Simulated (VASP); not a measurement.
MoH3:

```
CELL_PARAMETERS angstrom
3.08618 0.00000 0.00000
0.00000 3.08618 0.00000
0.00000 0.00000 4.48139
ATOMIC_POSITIONS crystal
H 0.50000 0.00000 0.00000
H 0.00000 0.50000 0.00000
H 0.00000 0.00000 0.50000
Mo 0.50000 0.50000 0.50000
```

The cell was generated, and may not be a known phase.

```yaml
Program: VASP 6.6.1
Task: relaxation of cell and atoms
Functional: PBE
Potentials_or_basis: VASP PAW PBE potentials, release 64 (H, Mo_sv)
Cutoff: 500 eV
k_mesh: 5 × 5 × 3
Occupations: gaussian, width 0.15 eV
Spin: no spin polarisation
```

At the start: pressure -30.5 GPa; volume 10.67 Å³/atom.

Q: Where does the relaxation end?

A: Over 14 steps the energy falls by 866.0 meV/atom and the volume is 6.14 Å³/atom (-42.4 %); space group P4/mmm (No. 123, to 0.1 Å) before, Pm-3m (No. 221, to 0.1 Å).

Step by step:
```tsv
step	energy change (eV)	largest force (eV/Å)	pressure (GPa)	volume (Å³)
1	0.0000	0.0000	-30.50	42.68
2	-2.0943	0.0000	-20.75	31.31
3	-2.5908	0.0000	-2.47	26.64
4	-2.6233	0.0000	7.45	25.18
5	-3.2622	0.0000	23.07	22.49
6	-3.2630	0.0000	22.62	22.54
7	-3.4349	0.0000	-5.61	25.46
8	-3.4437	0.0000	-1.06	24.85
9	-3.4437	0.0000	-1.44	24.89
10	-3.4496	0.0000	-0.61	24.77
11	-3.4622	0.0000	1.90	24.41
12	-3.4607	0.0000	3.16	24.23
13	-3.4626	0.0000	2.27	24.35
14	-3.4638	0.0000	0.34	24.57
```

Final structure:
```cif
data_structure
_symmetry_space_group_name_H-M 'P 1'
_symmetry_Int_Tables_number 1
_cell_length_a 2.8758
_cell_length_b 2.8758
_cell_length_c 2.9707
_cell_angle_alpha 90.000
_cell_angle_beta 90.000
_cell_angle_gamma 90.000
_cell_volume 24.57
loop_
_atom_site_label
_atom_site_type_symbol
_atom_site_fract_x
_atom_site_fract_y
_atom_site_fract_z
_atom_site_occupancy
H1 H 0.50000 0.00000 0.00000 1
H2 H 0.00000 0.50000 0.00000 1
H3 H 0.00000 0.00000 0.50000 1
Mo1 Mo 0.50000 0.50000 0.50000 1
```

Caveat: the k points lie up to 0.71 Å⁻¹ apart in the final cell, too coarse for converged energies and pressures of a metal; the volume moved by over 15 % at a fixed basis, so the end points are rough; an odd number of electrons without spin polarisation forces a metal; a magnetic or distorted state may lie lower.

Cost: the PBE cell relaxation behind this (4 atoms in its input) needed 2 min (wall time) on one MPI rank of Intel Xeon 8481C. Launch command: `mpirun -np 1 vasp_std > vasp.out`. The host was shared with other jobs, which can slow a run.
